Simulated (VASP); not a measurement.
Runs of VASP 6.6.1 on TmH3. The structure is that of space group Pm-3m (No. 221), or close to it. The cells are those of the table. 

```tsv
task	level	spin	cell	k mesh	gap on the mesh (eV)	pressure (GPa)
single point	PBE	off	a = 3.245 Å, 4 atoms	14 × 14 × 14	none	0.2
single point	PBE+D3(BJ)	collinear, zero start	a = 3.245 Å, 4 atoms	14 × 14 × 14	none	-2.9
single point	PBE	off	a = 3.249 Å, 4 atoms	6 × 6 × 6	none	0.0
relaxation of cell and atoms	PBE	off	relaxed from a = 3.249 Å, 4 atoms	14 × 14 × 14	none	0.0
single point	PBE	off	a = 3.662 Å, 4 atoms	6 × 6 × 6	none	(a)
relaxation of cell and atoms	PBE	off	relaxed from a = 3.662 Å, 4 atoms	6 × 6 × 6	none	0.5
```

Alike in all rows: potentials or basis VASP PAW PBE potentials, release 64 (Tm_3, H), 4f in core; cutoff (eV) 500; smearing gaussian 0.1 eV.

Estimate the missing entries.

(a) -17.1.

Caveats: spin-orbit coupling is left out, which moves the levels of the heavy elements; the 4f electrons are frozen in the core, so they carry no moment and show no levels; the magnetic or orbital state may not be the lowest (at least some runs); no moment was typed at the start, so none could form (at least some runs); the relaxation stopped at its first step, so nothing moved (at least some runs); the cell stands under tension (at least some runs).

A k mesh can miss the band edges, and the runs leave out spin-orbit coupling on Tm.

A gap of «none» marks levels without a gap at the run's occupations.

Wall times with 4 atoms in the input: PBE single point (3 runs), 14 to 58 s each; PBE cell relaxation (2 runs), 46 to 73 s each; PBE+D3(BJ) single point, 2.3 min. They ran on one MPI rank of Intel Xeon 8259CL. Launch command: `mpirun -np 1 vasp_std > vasp.out`. This isn't a like-for-like benchmark. The hosts were shared with other jobs.
